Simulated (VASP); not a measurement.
# C (P6/mmm) in VASP: notebook, part 2 of 2

VASP 6.6.1.

## (5) Relaxation of cell and atoms, LDA, target pressure 20 GPa, at which the enthalpy is minimised

This run uses another cell than the first one, of 7.23 Å³/atom.

INCAR reads:

```
PREC = Accurate
ENCUT = 600
EDIFF = 1E-7
ISMEAR = 0
SIGMA = 0.1
LREAL = F
LASPH = T
NELM = 100
ALGO = Normal
ISIF = 3
LWAVE = F
LCHARG = F
IBRION = 2
NSW = 70
EDIFFG = -0.008
PSTRESS = 200.0
```

KPOINTS reads:

```
regular mesh
0
Gamma
  24 24 14
```

POSCAR reads:

```
C
1.0
    2.3621281426      0.0000000000      0.0000000000
   -1.1810640713      2.0456629785      0.0000000000
    0.0000000000      0.0000000000      2.9924529622
C
2
Direct
    0.3333333333      0.6666666667      0.0000000000
    0.6666666667      0.3333333333      0.0000000000
```

Command:

```
$ cat potpaw_LDA.64/C/POTCAR > POTCAR
$ mpirun -np 1 vasp_std > vasp.out
```

Run time: 7.1 min. Hardware: 1 thread of Intel Xeon 8259CL, shared host; peak memory 0.16 GiB.

The run converged. Its results:

* Free energy: -20.0302 eV
* Relaxed volume: 7.24 Å³/atom
* Relaxed cell: a = 2.413 Å, b = 2.413 Å, c = 2.873 Å, α = 90.00°, β = 90.00°, γ = 120.00°
* Space group after relaxing (to 0.1 Å): P6/mmm (No. 191)
* Energy change on relaxing (the run minimises the enthalpy): -41.9 meV/atom
* Ionic steps: 11
* Pressure after relaxing: 20.0 GPa
* Band gap on the k mesh: zero (bands 4 and 5 overlap by 3.11 eV)

The path:
| step | energy change (eV) | largest force (eV/Å) | pressure (GPa) | volume (Å³) |
| --- | --- | --- | --- | --- |
| 1 | 0.0000 | 0.0000 | 42.29 | 14.46 |
| 2 | 0.0946 | 0.0000 | -30.05 | 16.62 |
| 3 | -0.1460 | 0.0000 | 16.17 | 15.07 |
| 4 | -0.1417 | 0.0000 | 17.58 | 15.03 |
| 5 | -0.1403 | 0.0000 | 18.03 | 15.02 |
| 6 | -0.1239 | 0.0000 | 18.79 | 14.84 |
| 7 | -0.0868 | 0.0000 | 20.38 | 14.51 |
| 8 | -0.0807 | 0.0000 | 20.64 | 14.46 |
| 9 | -0.0821 | 0.0000 | 20.56 | 14.47 |
| 10 | -0.0890 | 0.0000 | 17.99 | 14.53 |
| 11 | -0.0838 | 0.0000 | 19.98 | 14.48 |

Final structure:
```
CELL_PARAMETERS angstrom
2.41255 0.00000 0.00000
-1.20628 2.08933 0.00000
0.00000 0.00000 2.87330
ATOMIC_POSITIONS crystal
C 0.33333 0.66667 0.00000
C 0.66667 0.33333 0.00000
```

Levels at points of the mesh, in eV from the Fermi level:
| k point | band 1 | band 2 | band 3 | band 4 | band 5 | band 6 | band 7 | band 8 |
| --- | --- | --- | --- | --- | --- | --- | --- | --- |
| (0.00, 0.00, 0.00) | -20.26 | -5.77 | -3.01 | -3.01 | 5.54 | 8.58 | 8.58 | 12.81 |
| (0.50, 0.00, 0.00) | -14.58 | -13.82 | -6.62 | -0.72 | 3.72 | 7.55 | 12.21 | 12.24 |
| (0.00, 0.00, 0.50) | -19.33 | -9.91 | -2.86 | -2.86 | 8.93 | 8.93 | 11.52 | 14.54 |
| (0.50, 0.00, 0.50) | -13.84 | -13.24 | -6.41 | -4.00 | -0.04 | 8.72 | 13.75 | 19.70 |

Caveat: the cell is relaxed towards a set pressure, so the run minimises the enthalpy, not the energy.

## (6) Relaxation of cell and atoms, LDA, target pressure 40 GPa, at which the enthalpy is minimised

This run uses another cell than the first one, of 6.69 Å³/atom.

INCAR reads:

```
SYSTEM = C
ALGO = Normal ; EDIFF = 1E-6
EDIFFG = -0.008 ; ENCUT = 600
IBRION = 2 ; ISIF = 3
ISMEAR = 0 ; LASPH = .TRUE.
LCHARG = .FALSE. ; LREAL = .FALSE.
LWAVE = .FALSE. ; NELM = 80
NSW = 70 ; PREC = Accurate
PSTRESS = 400.0 ; SIGMA = 0.1
```

KPOINTS reads:

```
k-points
0
G
  24 24 16
  0 0 0
```

POSCAR reads:

```
C
1.0
    2.3478070933      0.0000000000      0.0000000000
   -1.1739035467      2.0332605860      0.0000000000
    0.0000000000      0.0000000000      2.8040263693
C
2
Direct
    0.3333333333      0.6666666667      0.0000000000
    0.6666666667      0.3333333333      0.0000000000
```

Potentials or basis: VASP PAW LDA potentials, release 64 (C).

Command:

```
$ cat potpaw_LDA.64/C/POTCAR > POTCAR
$ mpirun -np 1 vasp_std > vasp.out
```

OUTCAR:

```text
SYSTEM = C
   EDIFF = 1E-6
   EDIFFG = -0.008
   ENCUT = 600
   IBRION = 2
   ISIF = 3
   ISMEAR = 0
   LASPH = .TRUE.
   LREAL = .FALSE.
   NELM = 80
   NSW = 70
   PREC = Accurate
   PSTRESS = 400.0

 ion  position               nearest neighbor table
   1  0.333  0.667  0.000-   2 1.36   2 1.36   2 1.36
   2  0.667  0.333  0.000-   1 1.36   1 1.36   1 1.36

  LATTYP: Found a hexagonal cell.
 ALAT       =     2.3478070933
 C/A-ratio  =     1.1943171896

  Lattice vectors:

 A1 = (   2.3478070933,   0.0000000000,   0.0000000000)
 A2 = (  -1.1739035467,   2.0332605860,   0.0000000000)
 A3 = (   0.0000000000,   0.0000000000,   2.8040263693)

Analysis of symmetry for initial positions (statically):
=====================================================================
 Subroutine PRICEL returns:
 Original cell was already a primitive cell.

 Routine SETGRP: Setting up the symmetry group for a
 hexagonal supercell.

 Subroutine GETGRP returns: Found 24 space group operations
 (whereof 24 operations were pure point group operations)
 out of a pool of 24 trial point group operations.

The static configuration has the point symmetry D_6h.

Analysis of symmetry for dynamics (positions and initial velocities):
=====================================================================
 Subroutine PRICEL returns:
 Original cell was already a primitive cell.

 Routine SETGRP: Setting up the symmetry group for a
 hexagonal supercell.

 Subroutine GETGRP returns: Found 24 space group operations
 (whereof 24 operations were pure point group operations)
 out of a pool of 24 trial point group operations.

The dynamic configuration has the point symmetry D_6h.

 Subroutine INISYM returns: Found 24 space group operations
 (whereof 24 operations are pure point group operations),
 and found     1 'primitive' translations

----------------------------------------------------------------------------------------

[... 139 lines left out ...]
  ---------------------------------------------------
  free energy    TOTEN  =       -19.76609656 eV

  energy without entropy =      -19.76500276  energy(sigma->0) =      -19.76554966

------------------------ aborting loop because EDIFF is reached ----------------------------------------

  FORCE on cell =-STRESS in cart. coord.  units (eV):
  Direction    XX          YY          ZZ          XY          YZ          ZX
  --------------------------------------------------------------------------------------
  -------------------------------------------------------------------------------------
  Total        6.0528572      6.0528572      2.1522764     -0.0000000     -0.0000000      0.0000000
  in kB      724.4917799    724.4917799    257.6149609     -0.0000000     -0.0000000      0.0000000
  external PRESSURE =     168.8661736 kB  Pullay stress =     400.0000000 kB
[... 97 lines left out ...]
  energy  without entropy=      -19.9170083239  energy(sigma->0) =      -19.91770685

  enthalpy is  TOTEN    =       -16.4765547870 eV   P V=        3.4418505930

[... ionic steps 4 to 7 ...]

--------------------------------------- Ionic step        8  -------------------------------------------

 number of electron       8.0000000 magnetization

------------------------ aborting loop because EDIFF is reached ----------------------------------------
[... 71 lines left out ...]
--------------------------------------- Ionic step       10  -------------------------------------------

 number of electron       8.0000000 magnetization

 Free energy of the ion-electron system (eV)
  ---------------------------------------------------
  ext. energy  EPLUGINS =         0.00000000
  ---------------------------------------------------
  free energy    TOTEN  =       -19.74318374 eV

  energy without entropy =      -19.74192932  energy(sigma->0) =      -19.74255653

 E-fermi :   7.7768     XC(G=0): -12.5432

 val. band max:        7.7766699282   @ k =   0.2917   0.2083   0.0000
 cond. band min:       7.7965681481   @ k =   0.4583  -0.0000   0.0000
 fundamental gap:      0.0198982199
 Fermi energy:         7.7767647575

 k-point     1 :       0.0000    0.0000    0.0000
  band No.  band energies     occupation
      1     -13.0407      2.00000
      2       3.0094      2.00000
      3       4.7368      2.00000
      4       4.7368      2.00000
      5      15.1346      0.00000
      6      16.4208      0.00000
      7      16.4208      0.00000
      8      21.4593      0.00000
[... 243 lines left out ...]
 k-point    24 :       0.4583    0.0417    0.0000
  band No.  band energies     occupation
      1      -7.3928      2.00000
      2      -6.1596      2.00000
      3       0.8596      2.00000
      4       7.9929      0.00224
      5      12.6055      0.00000
      6      15.4137      0.00000
      7      20.8852      0.00000
      8      21.6966      0.00000

 [... further k-points ...]

------------------------ aborting loop because EDIFF is reached ----------------------------------------

  FORCE on cell =-STRESS in cart. coord.  units (eV):
  Direction    XX          YY          ZZ          XY          YZ          ZX
  --------------------------------------------------------------------------------------
  -------------------------------------------------------------------------------------
  Total        3.2249610      3.2249610      3.2186502     -0.0000000     -0.0000000      0.0000000
  in kB      399.3343897    399.3343897    398.5529476     -0.0000000     -0.0000000      0.0000000
  external PRESSURE =      -0.9260910 kB  Pullay stress =     400.0000000 kB
[... 21 lines left out ...]
  energy  without entropy=      -19.7419293198  energy(sigma->0) =      -19.74255653

  enthalpy is  TOTEN    =       -16.5128473552 eV   P V=        3.2303363831

 reached required accuracy - stopping structural energy minimisation
```

OSZICAR:

```text
N       E                     dE             d eps       ncg     rms          rms(c)
DAV:   1     0.289667660625E+01    0.28967E+01   -0.53374E+03  9048   0.105E+03
DAV:   2    -0.214842504005E+02   -0.24381E+02   -0.22822E+02 13224   0.132E+02
DAV:   3    -0.217141134511E+02   -0.22986E+00   -0.22915E+00 10496   0.155E+01
DAV:   4    -0.217146481968E+02   -0.53475E-03   -0.53474E-03 13832   0.781E-01
[... 68 lines left out ...]
       N       E                     dE             d eps       ncg     rms          rms(c)
DAV:   1    -0.197434198506E+02    0.71002E-02   -0.14317E-02  9776   0.117E+00    0.740E-02
DAV:   2    -0.197432581717E+02    0.16168E-03   -0.23490E-04 12480   0.143E-01    0.470E-02
DAV:   3    -0.197431842378E+02    0.73934E-04   -0.17860E-04  9240   0.102E-01    0.642E-03
DAV:   4    -0.197431837384E+02    0.49941E-06   -0.31928E-06 12472   0.174E-02
  10 F= -.16512847E+02 E0= -.16512220E+02  d E =-.612741E-04
```

Wall time 6.6 min (1 thread of Intel Xeon 8259CL, shared host); peak memory 0.17 GiB.

What came out:

```
Free energy                                                : -19.7432 eV
Relaxed volume                                             : 6.47 Å³/atom
Relaxed cell                                               : a = 2.391 Å, b = 2.391 Å, c = 2.614 Å, α = 90.00°, β = 90.00°, γ = 120.00°
Space group after relaxing (to 0.1 Å)                      : P6/mmm (No. 191)
Energy change on relaxing (the run minimises the enthalpy) : +11.5 meV/atom
Ionic steps                                                : 10
Pressure after relaxing                                    : 39.9 GPa
Band gap on the k mesh                                     : zero (bands 4 and 5 overlap by 4.76 eV)
```

Step by step:
```tsv
step	energy change (eV)	largest force (eV/Å)	pressure (GPa)	volume (Å³)
1	0.0000	0.0000	56.89	13.39
2	-0.0925	0.0000	-12.94	14.76
3	-0.1523	0.0000	32.45	13.79
4	-0.1473	0.0000	33.62	13.77
5	-0.0813	0.0000	36.36	13.41
6	0.0030	0.0000	39.79	13.02
7	0.0300	0.0000	40.90	12.91
8	0.0258	0.0000	40.69	12.93
9	0.0156	0.0000	37.74	12.97
10	0.0229	0.0000	39.91	12.94
```

Final structure:
```yaml
crystal:
  lattice:
    - [2.39058, 0.00000, 0.00000]
    - [-1.19529, 2.07030, 0.00000]
    - [0.00000, 0.00000, 2.61434]
  atoms:
    - { symbol: C, position: [0.33333, 0.66667, 0.00000] }
    - { symbol: C, position: [0.66667, 0.33333, 0.00000] }
```

Caveat: the cell is relaxed towards a set pressure, so the run minimises the enthalpy, not the energy.

## (7) Overview

| task | cell | k mesh | cutoff (eV) | gap on the mesh (eV) | pressure (GPa) |
| --- | --- | --- | --- | --- | --- |
| single point | a = 2.426, b = 2.426, c = 3.073 Å, angles 90.0, 90.0, 120.0°, 2 atoms | 24 × 24 × 14 | 520 | none | 10.9 |
| relaxation of cell and atoms | relaxed to 2 GPa from a = 2.429, b = 2.429, c = 8.471 Å, angles 90.0, 90.0, 120.0°, 2 atoms | 18 × 18 × 6 | 600 | none | - |
| relaxation of cell and atoms | relaxed to 5 GPa from a = 2.376, b = 2.376, c = 3.301 Å, angles 90.0, 90.0, 120.0°, 2 atoms | 24 × 24 × 12 | 600 | none | 5.0 |
| relaxation of cell and atoms | relaxed to 20 GPa from a = 2.362, b = 2.362, c = 2.992 Å, angles 90.0, 90.0, 120.0°, 2 atoms | 24 × 24 × 14 | 600 | none | 20.0 |
| relaxation of cell and atoms | relaxed to 40 GPa from a = 2.348, b = 2.348, c = 2.804 Å, angles 90.0, 90.0, 120.0°, 2 atoms | 24 × 24 × 16 | 600 | none | 39.9 |

Alike in all rows: level LDA; potentials or basis VASP PAW LDA potentials, release 64 (C); no spin polarisation; smearing gaussian 0.1 eV.

Caveats: the cell is relaxed towards a set pressure, so the run minimises the enthalpy, not the energy (at least some runs); the cell stands under pressure (at least some runs); the volume moved by over 15 % at a fixed basis, so the end points are rough (at least some runs); there is no dipole correction, which matters where the two faces differ (at least some runs); the relaxation moved the vacuum too, so the length across it says nothing of the material (at least some runs).

Absolute energies hang on the potentials; compare differences alone.

The gap in the log of VASP goes by the Fermi energy; the results here count the filled bands.